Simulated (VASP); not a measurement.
# TiAl in VASP: single point with PBEsol

Aim: the single point of TiAl with PBEsol.

Everything below comes from runs of VASP 6.6.1. Logs are shortened: lines on timing, memory, paths and dates and some standing lists are left out, and cuts for length are marked.

## 1. The cell of the first run

The cell holds a slab with vacuum, 8 atoms: a = 4.013 Å, b = 4.013 Å, c = 30.491 Å, α = 90.00°, β = 90.00°, γ = 90.00°.

## 2. Single point, PBEsol

Contents of INCAR:

```
ALGO     = Fast           # electronic algorithm
DIPOL    = 0.5 0.5 0.653
EDIFF    = 1E-6           # SCF threshold, eV
ENCUT    = 520            # plane-wave cutoff, eV
GGA      = PS             # functional
IDIPOL   = 3            
ISIF     = 2              # what is computed and relaxed
ISMEAR   = 0              # smearing method
LASPH    = True           # aspherical terms in the spheres
LCHARG   = False          # write CHGCAR
LDIPOL   = True         
LREAL    = False          # projectors in reciprocal space
LWAVE    = False          # write WAVECAR
NBANDS   = 40             # bands
NELM     = 60             # most SCF steps
PREC     = Accurate       # precision mode
SIGMA    = 0.1            # smearing width, eV
```

Contents of KPOINTS:

```
k-points
0
Gamma
  9 9 1
```

Contents of POSCAR:

```
TiAl
1.0
    4.0125456545      0.0000000000      0.0000000000
    0.0000000000      4.0125456545      0.0000000000
    0.0000000000      0.0000000000     30.4905551726
Ti Al
4 4
Direct
   -0.2126457287      0.0000000000      0.5570512097
    0.2872576464      0.0000000000      0.6205419453
    0.7872783650      0.0000000000      0.6845082845
    0.2874778933      0.0000000000      0.7474132207
    0.2873581608      0.5000000000      0.5556932211
    0.7872175825      0.5000000000      0.6201656096
    0.2872803800      0.5000000000      0.6859181631
    0.7874918402      0.5000000000      0.7489937508
```

Potentials or basis: VASP PAW PBE potentials, release 64 (Ti_sv, Al).

Launch:

```console
$ cat potpaw_PBE.64/Ti_sv/POTCAR potpaw_PBE.64/Al/POTCAR > POTCAR
$ mpirun -np 1 vasp_std > vasp.out
```

OUTCAR:

```text
EDIFF = 1E-6
   ENCUT = 520
   GGA = PS
   ISIF = 2
   ISMEAR = 0
   LASPH = True
   LREAL = False
   NELM = 60
   PREC = Accurate

 ion  position               nearest neighbor table
   1  0.787  0.000  0.557-   6 2.78   6 2.78   2 2.79   2 2.79   5 2.84   5 2.84   5 2.84   5 2.84

   2  0.287  0.000  0.621-   1 2.79   1 2.79   3 2.80   3 2.80   5 2.82   5 2.82   7 2.83   7 2.83
                             6 2.84   6 2.84   6 2.84   6 2.84
   3  0.787  0.000  0.685-   4 2.78   4 2.78   2 2.80   2 2.80   6 2.81   6 2.81   8 2.81   8 2.81
                             7 2.84   7 2.84   7 2.84   7 2.84
   4  0.287  0.000  0.747-   7 2.75   7 2.75   3 2.78   3 2.78   8 2.84   8 2.84   8 2.84   8 2.84

   5  0.287  0.500  0.556-   6 2.81   6 2.81   2 2.82   2 2.82   1 2.84   1 2.84   1 2.84   1 2.84

   6  0.787  0.500  0.620-   1 2.78   1 2.78   3 2.81   3 2.81   5 2.81   5 2.81   7 2.84   7 2.84
                             2 2.84   2 2.84   2 2.84   2 2.84
   7  0.287  0.500  0.686-   4 2.75   4 2.75   8 2.78   8 2.78   2 2.83   2 2.83   6 2.84   6 2.84
                             3 2.84   3 2.84   3 2.84   3 2.84
   8  0.787  0.500  0.749-   7 2.78   7 2.78   3 2.81   3 2.81   4 2.84   4 2.84   4 2.84   4 2.84

  LATTYP: Found a simple tetragonal cell.
 ALAT       =     4.0125456545
 C/A-ratio  =     7.5988057951

  Lattice vectors:

 A1 = (   4.0125456545,   0.0000000000,   0.0000000000)
 A2 = (   0.0000000000,   4.0125456545,   0.0000000000)
 A3 = (   0.0000000000,   0.0000000000,  30.4905551726)

Analysis of symmetry for initial positions (statically):
=====================================================================
 Subroutine PRICEL returns:
 Original cell was already a primitive cell.

 Routine SETGRP: Setting up the symmetry group for a
 simple tetragonal supercell.

 Subroutine GETGRP returns: Found  2 space group operations
 (whereof  2 operations were pure point group operations)
 out of a pool of 16 trial point group operations.

The static configuration has the point symmetry C_1h.

Analysis of symmetry for dynamics (positions and initial velocities):
=====================================================================
 Subroutine PRICEL returns:
 Original cell was already a primitive cell.

 Routine SETGRP: Setting up the symmetry group for a
 simple tetragonal supercell.

 Subroutine GETGRP returns: Found  2 space group operations
 (whereof  2 operations were pure point group operations)
 out of a pool of 16 trial point group operations.

The dynamic configuration has the point symmetry C_1h.

 Subroutine INISYM returns: Found  2 space group operations
 (whereof  2 operations are pure point group operations),
 and found     1 'primitive' translations

----------------------------------------------------------------------------------------

                                     Primitive cell

  volume of cell :     490.9139

  direct lattice vectors                    reciprocal lattice vectors
     4.012545655  0.000000000  0.000000000     0.249218348  0.000000000  0.000000000
     0.000000000  4.012545655  0.000000000     0.000000000  0.249218348  0.000000000
     0.000000000  0.000000000 30.490555173     0.000000000  0.000000000  0.032797041

  length of vectors
     4.012545655  4.012545655 30.490555173     0.249218348  0.249218348  0.032797041

  position of ions in fractional coordinates (direct lattice)
     0.787354271  0.000000000  0.557051210
     0.287257646  0.000000000  0.620541945
     0.787278365  0.000000000  0.684508284
     0.287477893  0.000000000  0.747413221
     0.287358161  0.500000000  0.555693221
     0.787217582  0.500000000  0.620165610
     0.287280380  0.500000000  0.685918163
     0.787491840  0.500000000  0.748993751

  ion indices of the primitive-cell ions
   primitive index   ion index
                 1           1
                 2           2
                 3           3
                 4           4
                 5           5
                 6           6
                 7           7
                 8           8

----------------------------------------------------------------------------------------

 KPOINTS: k-points

Automatic generation of k-mesh.
 Grid dimensions read from file:
 generate k-points for:    9    9    1

 Generating k-lattice:

  Cartesian coordinates                     Fractional coordinates (reciprocal lattice)
     0.027690928  0.000000000  0.000000000     0.111111111  0.000000000  0.000000000
     0.000000000  0.027690928  0.000000000     0.000000000  0.111111111  0.000000000
     0.000000000  0.000000000  0.032797041     0.000000000  0.000000000  1.000000000

  Length of vectors
     0.027690928  0.027690928  0.032797041

  Shift w.r.t. Gamma in fractional coordinates (k-lattice)
     0.000000000  0.000000000  0.000000000

 Subroutine IBZKPT returns following result:
 ===========================================

 Found     25 irreducible k-points:

 Following reciprocal coordinates:
            Coordinates               Weight
  0.000000  0.000000  0.000000      1.000000
  0.111111  0.000000  0.000000      2.000000
  0.000000  0.111111  0.000000      2.000000
  0.222222  0.000000  0.000000      2.000000
  0.000000  0.222222  0.000000      2.000000
  0.333333  0.000000  0.000000      2.000000
[... 16 lines left out ...]
  0.444444  0.333333  0.000000      4.000000
 -0.333333  0.444444  0.000000      4.000000
   k-points           NKPTS =     25   k-points in BZ     NKDIM =     25   number of bands    NBANDS=     40
   number of dos      NEDOS =    301   number of ions     NIONS =      8
   total plane-waves  NPLWV = 216000
   dimension x,y,z NGX =    30 NGY =   30 NGZ =  240
   dimension x,y,z NGXF=    60 NGYF=   60 NGZF=  480
   ions per type =               4   4
   NGX,Y,Z   is equivalent  to a cutoff of  12.43, 12.43, 13.09 a.u.
   NGXF,Y,Z  is equivalent  to a cutoff of  24.86, 24.86, 26.17 a.u.
 SYSTEM =  unknown system
   PREC   = accura    normal or accurate (medium, high low for compatibility)
   ISTART =      0    job   : 0-new  1-cont  2-samecut
   ICHARG =      2    charge: 1-file 2-atom 10-const
   ISPIN  =      1    spin polarized calculation?
   LNONCOLLINEAR =      F non collinear calculations
   LSORBIT =      F    spin-orbit coupling
   LASPH  =      T    aspherical Exc in radial PAW
   ENCUT  =  520.0 eV  38.22 Ry    6.18 a.u.   7.46  7.46 56.69*2*pi/ulx,y,z
   NELM   =     60;   NELMIN=  2; NELMDL= -5     # of ELM steps
   EDIFF  = 0.1E-05   stopping-criterion for ELM
   LREAL  =      F    real-space projection
   EDIFFG = 0.1E-04   stopping-criterion for IOM
   NSW    =      0    number of steps for IOM
   IBRION =     -1    ionic relax: 0-MD 1-quasi-New 2-CG
   NFREE  =      0    steps in history (QN), initial steepest desc. (CG)
   ISIF   =      2    stress and relaxation
   ISYM   =      2    0-nonsym 1-usesym 2-fastsym
   POTIM  = 0.5000    time-step for ionic-motion
   TEBEG  =    0.0;   TEEND  =   0.0 temperature during run
   PSTRESS=    0.0 pullay stress
   NELECT =      60.0000    total number of electrons
   NUPDOWN=      -1.0000    fix difference up-down
   EMIN   =  10.00;   EMAX   =-10.00  energy-range for DOS
   EFERMI =   0.00;   METHOD = LEGACY
   ISMEAR =     0;   SIGMA  =   0.10  broadening in eV -4-tet -1-fermi 0-gaus
   EFERMI_NEDOS =   21; number of points for ismear=-14 and -15
   IALGO  =     68    algorithm
   IMIX   =      4    mixing-type and parameters
     AMIX     =   0.40;   BMIX     =  1.00
     AMIX_MAG =   1.60;   BMIX_MAG =  1.00
  volume/ion in A,a.u.               =      61.36       414.11
  Fermi-wavevector in a.u.,A,eV,Ry     =   0.812438  1.535285  8.980597  0.660055
  Thomas-Fermi vector in A             =   1.921980
   LORBIT       =      0    0 simple, 1 ext, 2 COOP (PROOUT), +10 PAW based schemes
   GGA     = PS    functional components
   LHFCALC =     F    Hartree Fock is set to
   AEXX    =    0.0000 exact exchange contribution
   IVDW    =     0    specifies the selected vdW correction
   LEPSILON=     F    determine dielectric tensor
   LRPA    =     F    only Hartree local field effects (RPA)
 non-spin polarized calculation
 RMM-DIIS sequential band-by-band and
 Gauss-broadening in eV      SIGMA  =   0.10
  energy-cutoff  :      520.00
  volume of cell :      490.91
 maximum number of plane-waves:     13353
 NGX is ok and might be reduce to    30

 dipolmoment           0.000000      0.000000      0.000123 electrons x Angstroem

 number of electron      59.9999997 magnetization

 dipolmoment           0.000000      0.000000     -0.000409 electrons x Angstroem

 Free energy of the ion-electron system (eV)
  ---------------------------------------------------
  ext. energy  EPLUGINS =         0.00000000
  ---------------------------------------------------
  free energy    TOTEN  =       -49.27980669 eV

  energy without entropy =      -49.23717209  energy(sigma->0) =      -49.25848939

 E-fermi :  -0.7679     XC(G=0):  -3.5906

 val. band max:       -0.7718700120   @ k =   0.3333   0.0000   0.0000
 cond. band min:      -0.7472692857   @ k =  -0.1111   0.2222   0.0000
 fundamental gap:      0.0246007262
 Fermi energy:        -0.7679477728

 k-point     1 :       0.0000    0.0000    0.0000
  band No.  band energies     occupation
      1     -57.4578      2.00000
      2     -57.4295      2.00000
      3     -57.0693      2.00000
      4     -57.0016      2.00000
      5     -33.9663      2.00000
      6     -33.9372      2.00000
[... 32 lines left out ...]
     39       0.8904      0.00000
     40       0.9623      0.00000

 k-point     2 :       0.1111    0.0000    0.0000
  band No.  band energies     occupation
      1     -57.4574      2.00000
      2     -57.4291      2.00000
      3     -57.0678      2.00000
      4     -57.0038      2.00000
      5     -33.9684      2.00000
      6     -33.9398      2.00000
[... 939 lines left out ...]
  band No.  band energies     occupation
      1     -57.4549      2.00000
      2     -57.4263      2.00000
      3     -57.0557      2.00000
      4     -57.0177      2.00000
      5     -33.9800      2.00000
      6     -33.9491      2.00000
[... 32 lines left out ...]
     39       1.1225      0.00000
     40       1.4265      0.00000

 [... further k-points ...]

------------------------ aborting loop because EDIFF is reached ----------------------------------------

 vacuum level on the upper side and lower side of the slab       (xc-potential included)        -0.013        -0.010

  FORCE on cell =-STRESS in cart. coord.  units (eV):
  Direction    XX          YY          ZZ          XY          YZ          ZX
  --------------------------------------------------------------------------------------
  -------------------------------------------------------------------------------------
  Total       -7.5161777     -2.8114367     -0.7297191      0.0000000      0.0000000     -0.0027265
  in kB      -24.5302691     -9.1755813     -2.3815571      0.0000000      0.0000000     -0.0088984
  external PRESSURE =     -12.0291358 kB  Pullay stress =       0.0000000 kB

 VOLUME and BASIS-vectors are now :
 -----------------------------------------------------------------------------
  energy-cutoff  :      520.00
  volume of cell :      490.91
      direct lattice vectors                 reciprocal lattice vectors
     4.012545655  0.000000000  0.000000000     0.249218348  0.000000000  0.000000000
     0.000000000  4.012545655  0.000000000     0.000000000  0.249218348  0.000000000
     0.000000000  0.000000000 30.490555173     0.000000000  0.000000000  0.032797041

 POSITION                                       TOTAL-FORCE (eV/Angst)
 -----------------------------------------------------------------------------------
      3.15929      0.00000     16.98480        -0.000456      0.000000      0.239199
      1.15263      0.00000     18.92067        -0.000082      0.000000     -0.013243
      3.15899      0.00000     20.87104         0.000840      0.000000      0.010027
      1.15352      0.00000     22.78904        -0.001065      0.000000     -0.051220
      1.15304      2.00627     16.94339        -0.000847      0.000000      0.063352
      3.15875      2.00627     18.90919         0.001844      0.000000     -0.275888
      1.15273      2.00627     20.91403         0.001323      0.000000      0.018161
      3.15985      2.00627     22.83724        -0.001558      0.000000      0.009611
 -----------------------------------------------------------------------------------
    total drift:                                0.000423      0.000000      0.000230

  FREE ENERGIE OF THE ION-ELECTRON SYSTEM (eV)
  ---------------------------------------------------
  free  energy   TOTEN  =       -49.2798066919 eV

  energy  without entropy=      -49.2371720915  energy(sigma->0) =      -49.25848939

 vacuum level on the upper side and lower side of the slab         3.315         3.319
```

Wall time 20 min (1 thread of AMD EPYC 9R45 (Zen 5), shared host); peak memory 0.7 GiB.

Results:

| Property | Result |
| --- | --- |
| Free energy | -49.2798 eV |
| Largest force | 0.276 eV/Å |
| Band gap on the k mesh | zero (bands 30 and 31 overlap by 0.60 eV) |

Forces on the atoms (eV/Å):
```
Ti   0.000  0.000  0.239
Ti   0.000  0.000 -0.013
Ti   0.001  0.000  0.010
Ti  -0.001  0.000 -0.051
Al  -0.001  0.000  0.063
Al   0.002  0.000 -0.276
Al   0.001  0.000  0.018
Al  -0.002  0.000  0.010
```

Caveat: the PAW data sets were made with another functional, which shifts forces and pressure a little.

The gap in the log of VASP goes by the Fermi energy; the results here count the filled bands.